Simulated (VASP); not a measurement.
# IrO (F-43m) in VASP: single point with PBEsol

Aim: the single point of IrO with PBEsol.

Program: VASP 6.6.1. These are calculated values, not measurements. Logs are shortened: lines on timing, memory, paths and dates and some standing lists are left out, and cuts for length are marked.

### Step 1. The cell of the first run

Symmetry: F-43m, No. 216, cubic system. The conventional cell has a = 4.701 Å, b = 4.701 Å, c = 4.701 Å, α = 90.00°, β = 90.00°, γ = 90.00°. Ir (site symmetry -43m) has 4 O at 2.04 Å within 2.7 Å. O (site symmetry -43m) has 4 Ir at 2.04 Å within 2.7 Å.

### Step 2. Single point, PBEsol, collinear spin

The input, INCAR:

```
PREC = Accurate
ENCUT = 520
EDIFF = 1E-6
ISMEAR = 0
SIGMA = 0.1
LREAL = False
LASPH = True
NELM = 150
ALGO = Normal
ISIF = 2
LWAVE = False
LCHARG = False
ISPIN = 2
MAGMOM = 1 -1 0 0
LORBIT = 11
LMAXMIX = 4
GGA = PS
NBANDS = 27
```

The input, KPOINTS:

```
Automatic mesh
0
Gamma
  16 16 8
```

The input, POSCAR:

```
IrO
1.0
    0.0000000000      2.3503969102      2.3503969102
    2.3503969102      0.0000000000      2.3503969102
    4.7007938204      4.7007938204      0.0000000000
Ir O
2 2
Direct
    0.0000000000      1.0000000000      1.0000000000
    0.0000000000      1.0000000000      0.5000000000
    0.2500000000      0.2500000000      0.1250000000
    0.2500000000      0.2500000000      0.6250000000
```

Potentials or basis: VASP PAW PBE potentials, release 64 (Ir, O).

Command:

```sh
$ cat potpaw_PBE.64/Ir/POTCAR potpaw_PBE.64/O/POTCAR > POTCAR
$ mpirun -np 1 vasp_std > vasp.out
```

OUTCAR:

```text
PREC = Accurate
   ENCUT = 520
   EDIFF = 1E-6
   ISMEAR = 0
   LREAL = False
   LASPH = True
   NELM = 150
   ISIF = 2
   ISPIN = 2
   LORBIT = 11
   GGA = PS

 ion  position               nearest neighbor table
   1  0.000  0.000  0.000-   3 2.04   4 2.04   3 2.04   3 2.04   2 3.32   2 3.32   2 3.32   2 3.32
                             2 3.32   2 3.32
   2  0.000  0.000  0.500-   3 2.04   4 2.04   4 2.04   4 2.04   1 3.32   1 3.32   1 3.32   1 3.32
                             1 3.32   1 3.32
   3  0.250  0.250  0.125-   1 2.04   1 2.04   1 2.04   2 2.04
   4  0.250  0.250  0.625-   2 2.04   2 2.04   1 2.04   2 2.04

  LATTYP: Found a trigonal (rhomboedric) cell.
 ALAT       =     5.7572731230
 COS(alpha) =     0.8333333333

  Lattice vectors:

 A1 = (   4.7007938204,   2.3503969102,  -2.3503969102)
 A2 = (   2.3503969102,   2.3503969102,  -4.7007938204)
 A3 = (   2.3503969102,   4.7007938204,  -2.3503969102)

Analysis of symmetry for initial positions (statically):
=====================================================================
 Subroutine PRICEL returns following result:

  LATTYP: Found a face centered cubic cell.
 ALAT       =     4.7007938204

  Lattice vectors:

 A1 = (   0.0000000000,   2.3503969102,   2.3503969102)
 A2 = (   2.3503969102,   0.0000000000,   2.3503969102)
 A3 = (   2.3503969102,   2.3503969102,   0.0000000000)

   2 primitive cells build up your supercell.

 Routine SETGRP: Setting up the symmetry group for a
 trigonal (rhombohedral) supercell.

 Subroutine GETGRP returns: Found  6 space group operations
 (whereof  6 operations were pure point group operations)
 out of a pool of 12 trial point group operations.

The static configuration has the point symmetry C_3v.

Analysis of symmetry for dynamics (positions and initial velocities):
=====================================================================
 Subroutine PRICEL returns following result:

  LATTYP: Found a face centered cubic cell.
 ALAT       =     4.7007938204

  Lattice vectors:

 A1 = (   0.0000000000,   2.3503969102,   2.3503969102)
 A2 = (   2.3503969102,   0.0000000000,   2.3503969102)
 A3 = (   2.3503969102,   2.3503969102,   0.0000000000)

   2 primitive cells build up your supercell.

 Routine SETGRP: Setting up the symmetry group for a
 trigonal (rhombohedral) supercell.

 Subroutine GETGRP returns: Found  6 space group operations
 (whereof  6 operations were pure point group operations)
 out of a pool of 12 trial point group operations.

The dynamic configuration has the point symmetry C_3v.

Analysis of structural, dynamic, and magnetic symmetry:
=====================================================================
 Subroutine PRICEL returns following result:

  LATTYP: Found a face centered cubic cell.
 ALAT       =     4.7007938204

  Lattice vectors:

 A1 = (   0.0000000000,   2.3503969102,   2.3503969102)
 A2 = (   2.3503969102,   0.0000000000,   2.3503969102)
 A3 = (   2.3503969102,   2.3503969102,   0.0000000000)

   2 primitive cells build up your supercell.

 Routine SETGRP: Setting up the symmetry group for a
 trigonal (rhombohedral) supercell.

 Subroutine GETGRP returns: Found  6 space group operations
 (whereof  6 operations were pure point group operations)
 out of a pool of 12 trial point group operations.

The overall configuration has the point symmetry C_3v.

 Subroutine INISYM returns: Found  6 space group operations
 (whereof  6 operations are pure point group operations),
 and found     2 'primitive' translations

----------------------------------------------------------------------------------------

                                     Primitive cell

  volume of cell :      25.9689

  direct lattice vectors                    reciprocal lattice vectors
     0.000000000  2.350396910  2.350396910    -0.212730028  0.212730028  0.212730028
     2.350396910  0.000000000  2.350396910     0.212730028 -0.212730028  0.212730028
     2.350396910  2.350396910  0.000000000     0.212730028  0.212730028 -0.212730028

  length of vectors
     3.323963187  3.323963187  3.323963187     0.368459216  0.368459216  0.368459216

  position of ions in fractional coordinates (direct lattice)
     0.000000000  0.000000000  0.000000000
     0.250000000  0.250000000  0.250000000

  ion indices of the primitive-cell ions
   primitive index   ion index
                 1           1
                 2           3

----------------------------------------------------------------------------------------

 KPOINTS: Automatic mesh

Automatic generation of k-mesh.
 Grid dimensions read from file:
 generate k-points for:   16   16    8

 Generating k-lattice:

  Cartesian coordinates                     Fractional coordinates (reciprocal lattice)
    -0.013295627  0.013295627  0.013295627     0.062500000  0.000000000  0.000000000
     0.013295627 -0.013295627  0.013295627     0.000000000  0.062500000  0.000000000
     0.013295627  0.013295627 -0.013295627     0.000000000  0.000000000  0.125000000

  Length of vectors
     0.023028701  0.023028701  0.023028701

  Shift w.r.t. Gamma in fractional coordinates (k-lattice)
     0.000000000  0.000000000  0.000000000

 -----------------------------------------------------------------------------
|                                                                             |
|           W    W    AA    RRRRR   N    N  II  N    N   GGGG   !!!           |
|           W    W   A  A   R    R  NN   N  II  NN   N  G    G  !!!           |
|           W    W  A    A  R    R  N N  N  II  N N  N  G       !!!           |
|           W WW W  AAAAAA  RRRRR   N  N N  II  N  N N  G  GGG   !            |
|           WW  WW  A    A  R   R   N   NN  II  N   NN  G    G                |
|           W    W  A    A  R    R  N    N  II  N    N   GGGG   !!!           |
|                                                                             |
|     Your reciprocal lattice and k-lattice belong to different lattice       |
|     classes:                                                                |
|                                                                             |
|        The reciprocal lattice is rhombohedral (trigonal),                   |
|        whereas your k-lattice is body-centered cubic.                       |
|                                                                             |
|     Results are often still useful ...                                      |
|                                                                             |
 -----------------------------------------------------------------------------

 Subroutine IBZKPT returns following result:
 ===========================================

 Found    213 irreducible k-points:

 Following reciprocal coordinates:
            Coordinates               Weight
  0.000000  0.000000  0.000000      1.000000
  0.062500  0.000000  0.000000      6.000000
  0.125000  0.000000  0.000000      6.000000
  0.187500  0.000000  0.000000      6.000000
  0.250000  0.000000  0.000000      6.000000
  0.312500  0.000000  0.000000      6.000000
[... 16 lines left out ...]
 -0.125000  0.062500  0.000000     12.000000
 -0.062500  0.062500  0.000000      6.000000
 [... further k-points ...]
   k-points           NKPTS =    213   k-points in BZ     NKDIM =    213   number of bands    NBANDS=     27
   number of dos      NEDOS =    301   number of ions     NIONS =      4
   total plane-waves  NPLWV =  39200
   dimension x,y,z NGX =    28 NGY =   28 NGZ =   50
   dimension x,y,z NGXF=    56 NGYF=   56 NGZF=  100
   ions per type =               2   2
   NGX,Y,Z   is equivalent  to a cutoff of  14.00, 14.00, 12.50 a.u.
   NGXF,Y,Z  is equivalent  to a cutoff of  28.01, 28.01, 25.01 a.u.
 SYSTEM =  unknown system
   PREC   = accura    normal or accurate (medium, high low for compatibility)
   ISTART =      0    job   : 0-new  1-cont  2-samecut
   ICHARG =      2    charge: 1-file 2-atom 10-const
   ISPIN  =      2    spin polarized calculation?
   LNONCOLLINEAR =      F non collinear calculations
   LSORBIT =      F    spin-orbit coupling
   LASPH  =      T    aspherical Exc in radial PAW
   ENCUT  =  520.0 eV  38.22 Ry    6.18 a.u.   6.18  6.18 12.36*2*pi/ulx,y,z
   NELM   =    150;   NELMIN=  2; NELMDL= -5     # of ELM steps
   EDIFF  = 0.1E-05   stopping-criterion for ELM
   LREAL  =      F    real-space projection
   EDIFFG = 0.1E-04   stopping-criterion for IOM
   NSW    =      0    number of steps for IOM
   IBRION =     -1    ionic relax: 0-MD 1-quasi-New 2-CG
   NFREE  =      0    steps in history (QN), initial steepest desc. (CG)
   ISIF   =      2    stress and relaxation
   ISYM   =      2    0-nonsym 1-usesym 2-fastsym
   POTIM  = 0.5000    time-step for ionic-motion
   TEBEG  =    0.0;   TEEND  =   0.0 temperature during run
   PSTRESS=    0.0 pullay stress
   NELECT =      30.0000    total number of electrons
   NUPDOWN=      -1.0000    fix difference up-down
   EMIN   =  10.00;   EMAX   =-10.00  energy-range for DOS
   EFERMI =   0.00;   METHOD = LEGACY
   ISMEAR =     0;   SIGMA  =   0.10  broadening in eV -4-tet -1-fermi 0-gaus
   EFERMI_NEDOS =   21; number of points for ismear=-14 and -15
   IALGO  =     38    algorithm
   IMIX   =      4    mixing-type and parameters
     AMIX     =   0.40;   BMIX     =  1.00
     AMIX_MAG =   1.60;   BMIX_MAG =  1.00
  volume/ion in A,a.u.               =      12.98        87.62
  Fermi-wavevector in a.u.,A,eV,Ry     =   1.363392  2.576437 25.291019  1.858837
  Thomas-Fermi vector in A             =   2.489799
   LORBIT       =     11    0 simple, 1 ext, 2 COOP (PROOUT), +10 PAW based schemes
   GGA     = PS    functional components
   LHFCALC =     F    Hartree Fock is set to
   AEXX    =    0.0000 exact exchange contribution
   IVDW    =     0    specifies the selected vdW correction
   LEPSILON=     F    determine dielectric tensor
   LRPA    =     F    only Hartree local field effects (RPA)
 spin polarized calculation
 Gauss-broadening in eV      SIGMA  =   0.10
  energy-cutoff  :      520.00
  volume of cell :       51.94
 maximum number of plane-waves:      1425
 NGX is ok and might be reduce to    28
   NGX = 13   NGY = 13   NGZ = 25

 number of electron      29.9999994 magnetization      -0.0000000

 number of electron      29.9999994 magnetization       0.0000000

 Free energy of the ion-electron system (eV)
  ---------------------------------------------------
  ext. energy  EPLUGINS =         0.00000000
  ---------------------------------------------------
  free energy    TOTEN  =       -27.30030031 eV

  energy without entropy =      -27.28197788  energy(sigma->0) =      -27.29113909

 E-fermi :   6.8729     XC(G=0): -12.2360

 val. band max:        6.8549748881   @ k =  -0.3750   0.3750   0.0000
 cond. band min:       6.9011985643   @ k =  -0.2500  -0.3750   0.1250
 fundamental gap:      0.0462236762
 Fermi energy:         6.8728693551

 spin component 1

 k-point     1 :       0.0000    0.0000    0.0000
  band No.  band energies     occupation
      1     -14.9782      1.00000
      2     -14.4475      1.00000
      3      -1.7197      1.00000
      4      -1.7196      1.00000
      5      -1.7196      1.00000
      6      -1.6145      1.00000
[... 19 lines left out ...]
     26      21.0250      0.00000
     27      21.6174      0.00000
[... 667 lines left out ...]
      5      -1.6377      1.00000
      6      -1.5484      1.00000
[... 19 lines left out ...]
     26      20.7426      0.00000
     27      22.9566      0.00000

 [... further k-points ...]

 spin component 2

 k-point     1 :       0.0000    0.0000    0.0000
  band No.  band energies     occupation
      1     -14.9782      1.00000
      2     -14.4475      1.00000
      3      -1.7197      1.00000
      4      -1.7196      1.00000
      5      -1.7196      1.00000
      6      -1.6145      1.00000
[... 19 lines left out ...]
     26      21.0250      0.00000
     27      21.6174      0.00000
[... 667 lines left out ...]
      5      -1.6377      1.00000
      6      -1.5484      1.00000
[... 19 lines left out ...]
     26      20.7426      0.00000
     27      22.9566      0.00000

 [... further k-points ...]
[... 5 lines left out ...]
  --------------------------------------------------------------------------------------
  -------------------------------------------------------------------------------------
  Total        0.5244430      0.5244430      0.5244430     -0.0001674      0.0001674      0.0001674
  in kB       16.1780160     16.1780160     16.1780160     -0.0051646      0.0051646      0.0051646
  external PRESSURE =      16.1780160 kB  Pullay stress =       0.0000000 kB

 VOLUME and BASIS-vectors are now :
 -----------------------------------------------------------------------------
  energy-cutoff  :      520.00
  volume of cell :       51.94
      direct lattice vectors                 reciprocal lattice vectors
     0.000000000  2.350396910  2.350396910    -0.212730028  0.212730028  0.212730028
     2.350396910  0.000000000  2.350396910     0.212730028 -0.212730028  0.212730028
     4.700793820  4.700793820  0.000000000     0.106365014  0.106365014 -0.106365014

 POSITION                                       TOTAL-FORCE (eV/Angst)
 -----------------------------------------------------------------------------------
      0.00000      0.00000      0.00000         0.000017      0.000017     -0.000017
      2.35040      2.35040      0.00000         0.000017      0.000017     -0.000017
      1.17520      1.17520      1.17520        -0.000017     -0.000017      0.000017
      3.52560      3.52560      1.17520        -0.000017     -0.000017      0.000017
 -----------------------------------------------------------------------------------
    total drift:                                0.000097      0.000097     -0.000095

  FREE ENERGIE OF THE ION-ELECTRON SYSTEM (eV)
  ---------------------------------------------------
  free  energy   TOTEN  =       -27.3003003074 eV

  energy  without entropy=      -27.2819778807  energy(sigma->0) =      -27.29113909

 total charge

# of ion       s       p       d       tot
------------------------------------------
    1        0.500   0.548   7.008   8.056
    2        0.500   0.548   7.008   8.056
    3        1.589   3.335   0.000   4.924
    4        1.589   3.335   0.000   4.924
--------------------------------------------------
tot          4.178   7.765  14.016  25.959

 magnetization (x)

# of ion       s       p       d       tot
------------------------------------------
    1       -0.000  -0.000  -0.000  -0.000
    2        0.000   0.000   0.000   0.000
    3       -0.000   0.000   0.000   0.000
    4        0.000  -0.000   0.000  -0.000
--------------------------------------------------
tot          0.000   0.000   0.000   0.000
```

Run time: 18 min. Hardware: 1 thread of Intel Xeon 8259CL, shared host; peak memory 0.53 GiB.

Results:

* Free energy: -27.3003 eV
* Pressure: 1.6 GPa
* Band gap on the k mesh: zero (filled and empty bands overlap)
* Net moment: 0.00 μB per cell
* Valence electrons inside the program's atomic spheres: Ir 8.06; O 4.92

Caveat: the PAW data sets were made with another functional, which shifts forces and pressure a little; spin-orbit coupling is left out, which moves the levels of the heavy elements.
